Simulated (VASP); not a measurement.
# CmP (P6_3/mmc) in VASP: single point with PBE+U

Aim: the single point of CmP with PBE+U.

Everything below comes from runs of VASP 6.6.1. Logs are shortened: lines on timing, memory, paths and dates and some standing lists are left out, and cuts for length are marked.

## Step 1: The cell of the first run

It takes space group P6_3/mmc (No. 194, hexagonal). The conventional cell has a = 4.058 Å, b = 4.058 Å, c = 7.110 Å, α = 90.00°, β = 90.00°, γ = 120.00°. Cm (site symmetry -3m) has 6 P at 2.94 Å and 2 Cm at 3.56 Å within 3.9 Å. P (site symmetry -6m2) has 6 Cm at 2.94 Å within 3.9 Å.

## Step 2: Single point, PBE+U, collinear spin

File INCAR:

```
PREC = Accurate
ENCUT = 520
EDIFF = 1E-7
ISMEAR = 0
SIGMA = 0.05
LREAL = F
LASPH = T
NELM = 150
ALGO = Normal
ISIF = 2
LWAVE = F
LCHARG = F
ISPIN = 2
MAGMOM = 7.52 7.52 0 0
LORBIT = 11
LMAXMIX = 6
LDAU = T
LDAUTYPE = 2
LDAUL = 3 -1
LDAUU = 4 0
LDAUJ = 0 0
LDAUPRINT = 1
GGA = PE
NBANDS = 35
```

File KPOINTS:

```
regular mesh
0
Gamma
  8 8 4
```

File POSCAR:

```
CmP
1.0
    4.0582657878     -0.0000000001      0.0000000000
   -2.0291328938      3.5145612676      0.0000000000
    0.0000000000      0.0000000000      7.1101134220
Cm P
2 2
Direct
    0.0000000000      0.0000000000      0.0000000000
    0.0000000000      0.0000000000      0.5000000000
    0.3333333333      0.6666666667      0.2500000000
    0.6666666667      0.3333333333      0.7500000000
```

Potentials or basis: VASP PAW PBE potentials, release 64 (Cm, P).

Command:

```bash
cat potpaw_PBE.64/Cm/POTCAR potpaw_PBE.64/P/POTCAR > POTCAR
mpirun -np 1 vasp_std > vasp.out
```

OUTCAR:

```text
PREC = Accurate
   ENCUT = 520
   EDIFF = 1E-7
   ISMEAR = 0
   LREAL = F
   LASPH = T
   NELM = 150
   ISIF = 2
   ISPIN = 2
   LORBIT = 11
   GGA = PE

 ion  position               nearest neighbor table
   1  0.000  0.000  0.000-   3 2.94   4 2.94   3 2.94   4 2.94   4 2.94   3 2.94   2 3.56   2 3.56

   2  0.000  0.000  0.500-   3 2.94   4 2.94   3 2.94   4 2.94   4 2.94   3 2.94   1 3.56   1 3.56

   3  0.333  0.667  0.250-   1 2.94   2 2.94   1 2.94   2 2.94   1 2.94   2 2.94
   4  0.667  0.333  0.750-   1 2.94   2 2.94   1 2.94   2 2.94   1 2.94   2 2.94

  LATTYP: Found a hexagonal cell.
 ALAT       =     4.0582657878
 C/A-ratio  =     1.7520078264

  Lattice vectors:

 A1 = (   4.0582657878,  -0.0000000001,   0.0000000000)
 A2 = (  -2.0291328938,   3.5145612676,   0.0000000000)
 A3 = (   0.0000000000,   0.0000000000,   7.1101134220)

Analysis of symmetry for initial positions (statically):
=====================================================================
 Subroutine PRICEL returns:
 Original cell was already a primitive cell.

 Routine SETGRP: Setting up the symmetry group for a
 hexagonal supercell.

 Subroutine GETGRP returns: Found 24 space group operations
 (whereof 12 operations were pure point group operations)
 out of a pool of 24 trial point group operations.

The static configuration has the point symmetry D_3d.
 The point group associated with its full space group is D_6h.

Analysis of symmetry for dynamics (positions and initial velocities):
=====================================================================
 Subroutine PRICEL returns:
 Original cell was already a primitive cell.

 Routine SETGRP: Setting up the symmetry group for a
 hexagonal supercell.

 Subroutine GETGRP returns: Found 24 space group operations
 (whereof 12 operations were pure point group operations)
 out of a pool of 24 trial point group operations.

The dynamic configuration has the point symmetry D_3d.
 The point group associated with its full space group is D_6h.

Analysis of structural, dynamic, and magnetic symmetry:
=====================================================================
 Subroutine PRICEL returns:
 Original cell was already a primitive cell.

 Routine SETGRP: Setting up the symmetry group for a
 hexagonal supercell.

 Subroutine GETGRP returns: Found 24 space group operations
 (whereof 12 operations were pure point group operations)
 out of a pool of 24 trial point group operations.

The overall configuration has the point symmetry D_3d.
 The point group associated with its full space group is D_6h.

 Subroutine INISYM returns: Found 24 space group operations
 (whereof 12 operations are pure point group operations),
 and found     1 'primitive' translations
[... 180 lines left out ...]
  o =  0.9905  v =  0.9764 -0.0000  0.0000 -0.2160 -0.0000  0.0000  0.0000  0.0000  0.0000  0.0000  0.0000  0.0000  0.0000  0.0000      0.0000  0.0000  0.0000  0.0000  0.0000  0.0000  0.0000  0.0000  0.0000  0.0000  0.0000  0.0000  0.0000  0.0000

atom =   2  type =  1  l = 3

 onsite density matrix

spin component  1

  0.9903 -0.0000  0.0000  0.0012 -0.0000  0.0000  0.0000
 -0.0000  0.9893  0.0000 -0.0000 -0.0013  0.0000 -0.0000
  0.0000  0.0000  0.9883 -0.0000  0.0000 -0.0013  0.0000
  0.0012 -0.0000 -0.0000  0.9851  0.0000  0.0000  0.0000
 -0.0000 -0.0013  0.0000  0.0000  0.9883 -0.0000  0.0000
  0.0000  0.0000 -0.0013  0.0000 -0.0000  0.9893 -0.0000
  0.0000 -0.0000  0.0000  0.0000  0.0000 -0.0000  0.9881

spin component  2

  0.0100  0.0000  0.0000 -0.0072 -0.0000 -0.0000  0.0000
  0.0000  0.0177 -0.0000 -0.0000  0.0057 -0.0000  0.0000
  0.0000 -0.0000  0.0099  0.0000  0.0000  0.0057  0.0000
 -0.0072 -0.0000  0.0000  0.0061 -0.0000  0.0000 -0.0000
 -0.0000  0.0057  0.0000 -0.0000  0.0099  0.0000  0.0000
 -0.0000 -0.0000  0.0057  0.0000  0.0000  0.0177  0.0000
  0.0000  0.0000  0.0000 -0.0000  0.0000  0.0000  0.0059

 occupancies and eigenvectors

  o =  0.0006  v =  0.0000  0.0000  0.0000  0.0000  0.0000  0.0000  0.0000  0.6072  0.0000 -0.0000  0.7945  0.0000 -0.0000  0.0000      0.0000  0.0000  0.0000  0.0000  0.0000  0.0000  0.0000  0.0000  0.0000  0.0000  0.0000  0.0000  0.0000  0.0000
  o =  0.0059  v =  0.0000  0.0000  0.0000  0.0000  0.0000  0.0000  0.0000  0.0000 -0.0000  0.0000  0.0000  0.0000 -0.0000 -1.0000      0.0000  0.0000  0.0000  0.0000  0.0000  0.0000  0.0000  0.0000  0.0000  0.0000  0.0000  0.0000  0.0000  0.0000
  o =  0.0069  v =  0.0000  0.0000  0.0000  0.0000  0.0000  0.0000  0.0000 -0.0000  0.3928  0.4814  0.0000 -0.7408 -0.2553  0.0000      0.0000  0.0000  0.0000  0.0000  0.0000  0.0000  0.0000  0.0000  0.0000  0.0000  0.0000  0.0000  0.0000  0.0000
  o =  0.0069  v =  0.0000  0.0000  0.0000  0.0000  0.0000  0.0000  0.0000  0.0000 -0.2553  0.7408 -0.0000  0.4814 -0.3928  0.0000      0.0000  0.0000  0.0000  0.0000  0.0000  0.0000  0.0000  0.0000  0.0000  0.0000  0.0000  0.0000  0.0000  0.0000
  o =  0.0155  v =  0.0000  0.0000  0.0000  0.0000  0.0000  0.0000  0.0000  0.7945 -0.0000  0.0000 -0.6072 -0.0000  0.0000  0.0000      0.0000  0.0000  0.0000  0.0000  0.0000  0.0000  0.0000  0.0000  0.0000  0.0000  0.0000  0.0000  0.0000  0.0000
  o =  0.0208  v =  0.0000  0.0000  0.0000  0.0000  0.0000  0.0000  0.0000  0.0000  0.7403 -0.2557 -0.0000  0.3926 -0.4821 -0.0000      0.0000  0.0000  0.0000  0.0000  0.0000  0.0000  0.0000  0.0000  0.0000  0.0000  0.0000  0.0000  0.0000  0.0000
  o =  0.0208  v =  0.0000  0.0000  0.0000  0.0000  0.0000  0.0000  0.0000  0.0000  0.4821  0.3926 -0.0000  0.2557  0.7403  0.0000      0.0000  0.0000  0.0000  0.0000  0.0000  0.0000  0.0000  0.0000  0.0000  0.0000  0.0000  0.0000  0.0000  0.0000
  o =  0.9849  v =  0.2160 -0.0000  0.0000 -0.9764 -0.0000  0.0000  0.0000  0.0000  0.0000  0.0000  0.0000  0.0000  0.0000  0.0000      0.0000  0.0000  0.0000  0.0000  0.0000  0.0000  0.0000  0.0000  0.0000  0.0000  0.0000  0.0000  0.0000  0.0000
  o =  0.9874  v =  0.0000  0.4833 -0.4457 -0.0000  0.6847 -0.3146  0.0000  0.0000  0.0000  0.0000  0.0000  0.0000  0.0000  0.0000      0.0000  0.0000  0.0000  0.0000  0.0000  0.0000  0.0000  0.0000  0.0000  0.0000  0.0000  0.0000  0.0000  0.0000
  o =  0.9874  v = -0.0000 -0.3146 -0.6847  0.0000 -0.4457 -0.4833  0.0000  0.0000  0.0000  0.0000  0.0000  0.0000  0.0000  0.0000      0.0000  0.0000  0.0000  0.0000  0.0000  0.0000  0.0000  0.0000  0.0000  0.0000  0.0000  0.0000  0.0000  0.0000
  o =  0.9881  v = -0.0000  0.0000  0.0000  0.0000  0.0000  0.0000  1.0000  0.0000  0.0000  0.0000  0.0000  0.0000  0.0000  0.0000      0.0000  0.0000  0.0000  0.0000  0.0000  0.0000  0.0000  0.0000  0.0000  0.0000  0.0000  0.0000  0.0000  0.0000
  o =  0.9902  v =  0.0000 -0.6847 -0.3146  0.0000  0.4833  0.4457 -0.0000  0.0000  0.0000  0.0000  0.0000  0.0000  0.0000  0.0000      0.0000  0.0000  0.0000  0.0000  0.0000  0.0000  0.0000  0.0000  0.0000  0.0000  0.0000  0.0000  0.0000  0.0000
  o =  0.9902  v = -0.0000  0.4457 -0.4833 -0.0000 -0.3146  0.6847 -0.0000  0.0000  0.0000  0.0000  0.0000  0.0000  0.0000  0.0000      0.0000  0.0000  0.0000  0.0000  0.0000  0.0000  0.0000  0.0000  0.0000  0.0000  0.0000  0.0000  0.0000  0.0000
  o =  0.9905  v = -0.9764 -0.0000 -0.0000 -0.2160  0.0000  0.0000 -0.0000  0.0000  0.0000  0.0000  0.0000  0.0000  0.0000  0.0000      0.0000  0.0000  0.0000  0.0000  0.0000  0.0000  0.0000  0.0000  0.0000  0.0000  0.0000  0.0000  0.0000  0.0000

 number of electron      45.9999998 magnetization      14.0005749

 Free energy of the ion-electron system (eV)
  ---------------------------------------------------
  ext. energy  EPLUGINS =         0.00000000
  ---------------------------------------------------
  free energy    TOTEN  =       -50.23677893 eV

  energy without entropy =      -50.23533035  energy(sigma->0) =      -50.23605464

 E-fermi :   7.4120     XC(G=0): -10.3507

 val. band max:        7.4102086077   @ k =   0.1250   0.0000   0.0000
 cond. band min:       7.4551703401   @ k =   0.3750   0.0000   0.2500
 fundamental gap:      0.0449617324
 Fermi energy:         7.4120464097

 spin component 1

 k-point     1 :       0.0000    0.0000    0.0000
  band No.  band energies     occupation
      1     -44.3476      1.00000
      2     -44.3292      1.00000
      3     -14.5247      1.00000
      4     -14.0409      1.00000
      5     -14.0409      1.00000
      6     -13.9697      1.00000
[... 1817 lines left out ...]
     34      12.4906      0.00000
     35      12.6858      0.00000

 [... further k-points ...]

------------------------ aborting loop because EDIFF is reached ----------------------------------------

  FORCE on cell =-STRESS in cart. coord.  units (eV):
  Direction    XX          YY          ZZ          XY          YZ          ZX
  --------------------------------------------------------------------------------------
  -------------------------------------------------------------------------------------
  Total       -0.0196681     -0.0196681     -0.1326477     -0.0000000      0.0000000      0.0000000
  in kB       -0.3107309     -0.3107309     -2.0956671     -0.0000000      0.0000000      0.0000000
  external PRESSURE =      -0.9057096 kB  Pullay stress =       0.0000000 kB

 VOLUME and BASIS-vectors are now :
 -----------------------------------------------------------------------------
  energy-cutoff  :      520.00
  volume of cell :      101.41
      direct lattice vectors                 reciprocal lattice vectors
     4.058265788 -0.000000000  0.000000000     0.246410672  0.142265268  0.000000000
    -2.029132894  3.514561268  0.000000000     0.000000000  0.284530536  0.000000000
     0.000000000  0.000000000  7.110113422     0.000000000  0.000000000  0.140644732

 POSITION                                       TOTAL-FORCE (eV/Angst)
 -----------------------------------------------------------------------------------
      0.00000      0.00000      0.00000         0.000000     -0.000000     -0.000000
      0.00000      0.00000      3.55506         0.000000     -0.000000     -0.000000
     -0.00000      2.34304      1.77753        -0.000000      0.000000      0.000000
      2.02913      1.17152      5.33259         0.000000     -0.000000      0.000000
 -----------------------------------------------------------------------------------
    total drift:                                0.000000      0.000000      0.000000

  FREE ENERGIE OF THE ION-ELECTRON SYSTEM (eV)
  ---------------------------------------------------
  free  energy   TOTEN  =       -50.2367789277 eV

  energy  without entropy=      -50.2353303521  energy(sigma->0) =      -50.23605464

 total charge

# of ion       s       p       d       f       tot
--------------------------------------------------
    1        2.168   6.266   0.707   6.979  16.120
    2        2.168   6.266   0.707   6.979  16.120
    3        1.027   1.518   0.000   0.000   2.545
    4        1.027   1.518   0.000   0.000   2.545
--------------------------------------------------
tot          6.391  15.568   1.413  13.958  37.331

 magnetization (x)

# of ion       s       p       d       f       tot
--------------------------------------------------
    1        0.025  -0.095   0.161   6.828   6.919
    2        0.025  -0.095   0.161   6.828   6.919
    3       -0.013  -0.115   0.000   0.000  -0.128
    4       -0.013  -0.115   0.000   0.000  -0.128
--------------------------------------------------
tot          0.024  -0.419   0.322  13.656  13.583
```

It took 3.5 min on 1 thread of Intel Xeon Platinum 8488C (Sapphire Rapids), shared host; peak memory 0.35 GiB.

What came out:

```yaml
Free_energy: -50.2368 eV
Pressure: -0.1 GPa
Band_gap_on_the_k_mesh: zero (filled and empty bands overlap)
Net_moment: 14.00 μB per cell
Site_moments: Cm +6.92; P -0.13 μB
Valence_electrons_inside_the_program's_atomic_spheres: Cm 16.12; P 2.54
```

Stress tensor (GPa, compression positive):
```
-0.03  0.00  0.00
 0.00 -0.03  0.00
 0.00  0.00 -0.21
```

Eigenvalues of the final occupation matrices:
```
    site  spin  trace                         eigenvalues
site 1 f     1   6.92  0.98 0.99 0.99 0.99 0.99 0.99 0.99
site 1 f     2   0.08  0.00 0.01 0.01 0.01 0.02 0.02 0.02
site 2 f     1   6.92  0.98 0.99 0.99 0.99 0.99 0.99 0.99
site 2 f     2   0.08  0.00 0.01 0.01 0.01 0.02 0.02 0.02
```

Caveat: the magnetic or orbital state may not be the lowest; spin-orbit coupling is left out, which moves the levels of the heavy elements; the U is typed as a test and isn't derived for this compound.

The gap in the log of VASP goes by the Fermi energy; the results here count the filled bands.